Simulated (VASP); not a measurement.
PaGeRu: single point with PBEsol

PaGeRu:

```
Pa Ru Ge
1.0
     4.46605    0.00000    0.00000
    -2.23302    3.86771    0.00000
     0.00000    0.00000    4.03044
Pa Ru Ge
1 1 1
Direct
  0.00000 0.00000 0.00000
  0.66667 0.33333 0.50000
  0.33333 0.66667 0.50000
```

| Property | Result |
| --- | --- |
| Program | VASP 6.6.1 |
| Task | single point |
| Functional | PBEsol |
| Potentials or basis | VASP PAW PBE potentials, release 64 (Pa, Ru_pv, Ge_d) |
| Cutoff | 520 eV |
| k mesh | 6 × 6 × 4 |
| Occupations | gaussian, width 0.05 eV |
| Spin | collinear spin |
| Starting moments | [0.47, 0.0, 0.0] μB |

```json
{"Pressure": "-20.7 GPa", "Net moment": "0.23 μB per cell", "Site moments": "Pa +0.13; Ru +0.03; Ge +0.01 μB", "Valence electrons inside the program's atomic spheres": "Pa 10.29; Ru 12.55; Ge 12.36"}
```

Stress tensor (GPa, compression positive):
```
-20.65   0.00   0.00
  0.00 -20.65   0.00
  0.00   0.00 -20.88
```

Levels at points of the mesh, in eV from the Fermi level:
Spin up:
| k point | band 18 | band 19 | band 20 | band 21 | band 22 | band 23 |
| --- | --- | --- | --- | --- | --- | --- |
| (0.00, 0.00, 0.00) | -1.48 | -0.51 | -0.13 | 0.07 | 0.07 | 0.89 |
| (0.50, 0.00, 0.00) | -1.60 | -1.54 | -0.39 | 0.50 | 0.57 | 0.69 |
| (0.00, 0.00, 0.50) | -2.00 | -0.55 | 0.16 | 0.19 | 0.19 | 0.90 |
| (0.50, 0.00, 0.50) | -1.37 | -1.14 | -0.30 | -0.26 | 0.13 | 0.60 |
Spin down:
```tsv
k point	band 16	band 17	band 18	band 19	band 20	band 21	band 22	band 23	band 24	band 25
(0.00, 0.00, 0.00)	-2.81	-1.44	-1.44	-0.43	-0.08	0.13	0.13	0.94	1.09	1.09
(0.50, 0.00, 0.00)	-2.11	-2.05	-1.57	-1.52	-0.35	0.56	0.62	0.73	0.78	0.84
(0.00, 0.00, 0.50)	-3.50	-1.95	-1.95	-0.53	0.25	0.25	0.26	0.95	1.00	1.00
(0.50, 0.00, 0.50)	-2.09	-1.36	-1.34	-1.12	-0.28	-0.20	0.19	0.65	0.73	0.91
```

Run time: 77 s on 1 thread of Intel(R) Xeon(R) 6975P-C (Granite Rapids), on a shared host, peak memory 0.28 GiB.

Caveat: the k points lie up to 0.39 Å⁻¹ apart; a moment this small can come from the mesh or the smearing; the PAW data sets were made with another functional, which shifts forces and pressure a little; spin-orbit coupling is left out, which moves the levels of the heavy elements.
